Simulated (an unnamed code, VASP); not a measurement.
One calculation of SnTe, two programs

```
CELL_PARAMETERS angstrom
0.00000 3.16666 3.16666
3.16666 0.00000 3.16666
3.16666 3.16666 0.00000
ATOMIC_POSITIONS crystal
Sn 0.00000 0.00000 0.00000
Te 0.50000 0.50000 0.50000
```

Alike in both runs: functional r2SCAN; dispersion rVV10; k mesh 10 × 10 × 10; occupations gaussian, width 0.01 eV; no spin polarisation.

The unnamed code relaxed the structure, and its values are those at the end. VASP's run is a single point on that final structure, the one shown.

```csv
,VASP,unnamed code
version,VASP 6.6.1,unnamed code
potentials or method,"VASP PAW PBE potentials, release 64 (Sn_d, Te)","scalar-relativistic, plane waves, PAW"
plane-wave cutoff (eV),550,500
valence electrons in the cell,20,30
```

|  | VASP | unnamed code | unnamed code less VASP |
| --- | --- | --- | --- |
| gap on the k mesh at the Fermi level (eV) | 0.05 | 0.05 | 0.000 |
| least direct gap on the mesh (eV) | 0.05 | 0.05 | 0.000 |
| pressure (GPa) | 0.1 | 0.0 | -0.11 |

VASP's potentials were made for PBE, not for r2SCAN. VASP's potentials hold 20 valence electrons a cell and the unnamed code's 30, so a difference there can come from the potentials and not from the codes.

Spin-orbit coupling is off throughout.

How long it took:

|  | unnamed code | VASP |
| --- | --- | --- |
| wall time | 14 s | not given |
| run on | 2 threads | 1 core |
| processor | Intel Xeon 6975P-C (Granite Rapids) | AMD EPYC 7R43 (Zen 3) |
| launch command | `dft run input.yaml --threads 2 --pin off --max-ram 5120MiB --backend cpu --events-out ev --progress --plain --runs-dir out` | `mpirun -np 1 vasp_std > vasp.out` |

Each run was timed once on a shared host, so it is rough. The unnamed code's time covers its whole relaxation, of 4 steps. The unnamed code was a development build.
